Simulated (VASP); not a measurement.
Write the native input for VASP 6.6.1 that does the following.

```yaml
Task: single point
Functional: LDA
Potentials_or_basis: VASP PAW LDA potentials, release 64 (Tl_d, Br)
Cutoff: 500 eV
k_mesh: 7 × 7 × 7
Occupations: fermi-dirac, width 0.05 eV
Spin: no spin polarisation
Dipole_correction: no
Further_INCAR_settings: ALGO = Normal; EDIFF = 1e-06; NBANDS = 17
```

The structure of TlBr lies in POSCAR:

```
TlBr
1.0
    3.8405285406      0.0000000000      0.0000000000
    0.0000000000      3.8405285406      0.0000000000
    0.0000000000      0.0000000000      3.8405285406
Tl Br
1 1
Direct
    0.0000000000      0.0000000000      0.0000000000
    0.5000000000      0.5000000000      0.5000000000
```

These files were run (other wordings do the same):

INCAR

```
SYSTEM = TlBr
ALGO     = Normal         ! electronic algorithm
EDIFF    = 1E-6           ! SCF threshold, eV
ENCUT    = 500            ! plane-wave cutoff, eV
GGA      = CA             ! functional
GGA_COMPAT= .False.      
ISIF     = 2              ! what is computed and relaxed
ISMEAR   = -1             ! smearing method
LASPH    = .True.         ! aspherical terms in the spheres
LCHARG   = .False.        ! write CHGCAR
LREAL    = .False.        ! projectors in reciprocal space
LWAVE    = .False.        ! write WAVECAR
NBANDS   = 17             ! bands
NELM     = 120            ! most SCF steps
PREC     = Accurate       ! precision mode
SIGMA    = 0.05           ! smearing width, eV
```

KPOINTS

```
k-points
0
Gamma
  7 7 7
  0 0 0
```

Potentials or basis: VASP PAW LDA potentials, release 64 (Tl_d, Br).

Run with:

```console
$ cat potpaw_LDA.64/Tl_d/POTCAR potpaw_LDA.64/Br/POTCAR > POTCAR
$ mpirun -np 1 vasp_std > vasp.out
```

It gave:

| Property | Result |
| --- | --- |
| Pressure | 0.0 GPa |
| Band gap on the k mesh | 1.99 eV |

Caveat: spin-orbit coupling is left out, which moves the levels of the heavy elements; an odd mesh through Γ misses points on the zone boundary, where band edges can lie.

Run time: 26 s on 1 thread of Intel Xeon 8259CL (shared host), peak memory 0.15 GiB.
